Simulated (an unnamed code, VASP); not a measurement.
One calculation of Sb2O, two programs

```xyz
3
Lattice="4.8923 0.0000 0.0000 -2.4461 4.2368 0.0000 0.0000 0.0000 2.9923" Properties=species:S:1:pos:R:3 pbc="T T T"
Sb    0.0000    2.8246    1.4962
Sb    2.4461    1.4123    1.4962
O     0.0000    0.0000    0.0000
```

Change from the starting cell: species swapped into the Li2Pt type (P6/mmm, No. 191).

Alike in both runs: functional PBE; k mesh 6 × 6 × 6; occupations gaussian, width 0.1 eV; no spin polarisation.

The unnamed code relaxed the structure, and its values are those at the end. VASP's run is a single point on that final structure, the one shown.

|  | VASP | unnamed code |
| --- | --- | --- |
| version | VASP 6.6.1 | unnamed code |
| potentials or method | VASP PAW PBE potentials, release 64 (Sb, O) | scalar-relativistic, plane waves, PAW |
| plane-wave cutoff (eV) | 520 | 420 |
| valence electrons in the cell | 16 | 36 |

|  | VASP | unnamed code | unnamed code less VASP |
| --- | --- | --- | --- |
| gap on the k mesh at the Fermi level (eV) | none | none | - |
| pressure (GPa) | -0.1 | 0.0 | +0.07 |

A gap of «none» marks a metal or a gap that the smearing closes. The functional is the same, so the differences come from potentials, cutoffs and numerics. VASP's potentials hold 16 valence electrons a cell and the unnamed code's 36, so a difference there can come from the potentials and not from the codes.

Spin-orbit coupling is off throughout.

Time and hardware:

|  | unnamed code | VASP |
| --- | --- | --- |
| wall time | 15 s | not given |
| run on | 1 thread | 1 core |
| processor | Arm Neoverse V2 | virtual AMD Turin |
| launch command | `dft run input.yaml --threads 1 --pin off --max-ram 2560MiB --backend cpu --events-out ev --progress --plain --runs-dir out` | `mpirun -np 1 vasp_std > vasp.out` |

Each time is that of a single run on a shared host, so it is rough. The unnamed code's time covers its whole relaxation, of 7 steps. The unnamed code was a development build.
